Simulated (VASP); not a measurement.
Wanted: the native input for a VASP 6.6.1 run.

```yaml
Task: single point
Functional: PBE
Potentials_or_basis: VASP PAW PBE potentials, release 64 (Al, N)
Cutoff: 600 eV
k_mesh: 1 × 1 × 1
Occupations: gaussian, width 0.01 eV
Spin: no spin polarisation
Dipole_correction: no
Further_INCAR_settings: LREAL = Auto; ALGO = Normal; EDIFF = 1e-06; NBANDS = 86
```

The structure of AlN lies in POSCAR:

```
AlN
1.0
    6.2604124029      0.0000000578      0.0000000000
   -3.1302062515      5.4216761502      0.0000000000
    0.0000000000      0.0000000000     10.0361163407
Al N
16 16
Direct
    0.3333333334      0.1666666666      0.2496174268
    0.1666666666      0.3333333334      0.4996174268
    0.3333333334      0.1666666666      0.7496174268
    0.1666666666      0.3333333334      0.9996174268
    0.3333333334      0.6666666666      0.2496174268
    0.1666666666      0.8333333333      0.4996174268
    0.3333333334      0.6666666666      0.7496174268
    0.1666666666      0.8333333333      0.9996174268
    0.8333333333      0.1666666666      0.2496174268
    0.6666666666      0.3333333334      0.4996174268
    0.8333333333      0.1666666666      0.7496174268
    0.6666666666      0.3333333334      0.9996174268
    0.8333333333      0.6666666666      0.2496174268
    0.6666666666      0.8333333333      0.4996174268
    0.8333333333      0.6666666666      0.7496174268
    0.6666666666      0.8333333333      0.9996174268
    0.3333333334      0.1666666666      0.4403825732
    0.1666666666      0.3333333334      0.1903825732
    0.3333333334      0.1666666666      0.9403825732
    0.1666666666      0.3333333334      0.6903825732
    0.3333333334      0.6666666666      0.4403825732
    0.1666666666      0.8333333333      0.1903825732
    0.3333333334      0.6666666666      0.9403825732
    0.1666666666      0.8333333333      0.6903825732
    0.8333333333      0.1666666666      0.4403825732
    0.6666666666      0.3333333334      0.1903825732
    0.8333333333      0.1666666666      0.9403825732
    0.6666666666      0.3333333334      0.6903825732
    0.8333333333      0.6666666666      0.4403825732
    0.6666666666      0.8333333333      0.1903825732
    0.8333333333      0.6666666666      0.9403825732
    0.6666666666      0.8333333333      0.6903825732
```

These files were run (other wordings do the same):

INCAR

```
SYSTEM = AlN
PREC = Accurate
ENCUT = 600
EDIFF = 1E-6
ISMEAR = 0
SIGMA = 0.01
LREAL = Auto
LASPH = .TRUE.
NELM = 120
ALGO = Normal
ISIF = 2
LWAVE = .FALSE.
LCHARG = .TRUE.
GGA = PE
LELF = .TRUE.
LVHAR = .TRUE.
NBANDS = 86
GGA_COMPAT = .FALSE.
```

KPOINTS

```
regular mesh
0
G
  1 1 1
  0 0 0
```

Potentials or basis: VASP PAW PBE potentials, release 64 (Al, N).

Run with:

```sh
$ cat potpaw_PBE.64/Al/POTCAR potpaw_PBE.64/N/POTCAR > POTCAR
$ mpirun -np 1 vasp_gam > vasp.out
```

It gave:

```yaml
Pressure: 0.5 GPa
Largest_force: 0.335 eV/Å
Band_gap_on_the_k_mesh: 3.97 eV
```

Caveat: the k points lie up to 1.16 Å⁻¹ apart.

Wall time 67 s on 1 thread of Intel(R) Xeon(R) Processor (Emerald Rapids) (shared host), peak memory 0.42 GiB.
